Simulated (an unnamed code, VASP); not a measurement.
TaSi4W in VASP and in the unnamed code

```
Ta Si W
1.0
     4.27471    0.00000    0.00000
    -2.13736    3.70201    0.00000
     0.00000    0.00000    9.68258
Ta Si W
1 4 1
Direct
  0.00000 0.00000 0.50000
  0.00000 0.00000 0.24883
  0.00000 0.00000 0.75117
  0.33333 0.66667 0.00000
  0.66667 0.33333 0.00000
  0.00000 0.00000 0.00000
```

Alike in both runs: functional PBE; k mesh 4 × 4 × 2; occupations gaussian, width 0.2 eV; no spin polarisation.

The unnamed code relaxed the structure, and its values are those at the end. VASP's run is a single point on that final structure, the one shown.

|  | VASP | unnamed code |
| --- | --- | --- |
| version | VASP 6.6.1 | unnamed code |
| potentials or method | VASP PAW PBE potentials, release 64 (Ta_pv, Si, W_sv) | scalar-relativistic, plane waves, PAW |
| plane-wave cutoff (eV) | 500 | 420 |
| valence electrons in the cell | 41 | 43 |

```csv
,VASP,unnamed code,unnamed code less VASP
gap on the k mesh at the Fermi level (eV),none,none,-
pressure (GPa),0.1,0.1,-0.02
```

A gap of «none» marks a metal or a gap that the smearing closes. VASP's potentials hold 41 valence electrons a cell and the unnamed code's 43, so a difference there can come from the potentials and not from the codes.

The k mesh is coarse, so the values compare programs but aren't converged. Neither program's run includes spin-orbit coupling.

Run times:

- unnamed code: 38 s of wall time on 1 thread of an Intel Xeon at 2.7 GHz, started by `dft run input.yaml --threads 1 --pin off --max-ram 2560MiB --backend cpu --events-out ev --progress --plain --runs-dir out`.

Each run was timed once on a shared host, so it is rough. The unnamed code's time covers its whole relaxation, of 12 steps. The unnamed code was a development build. These times show the scale of the cost.
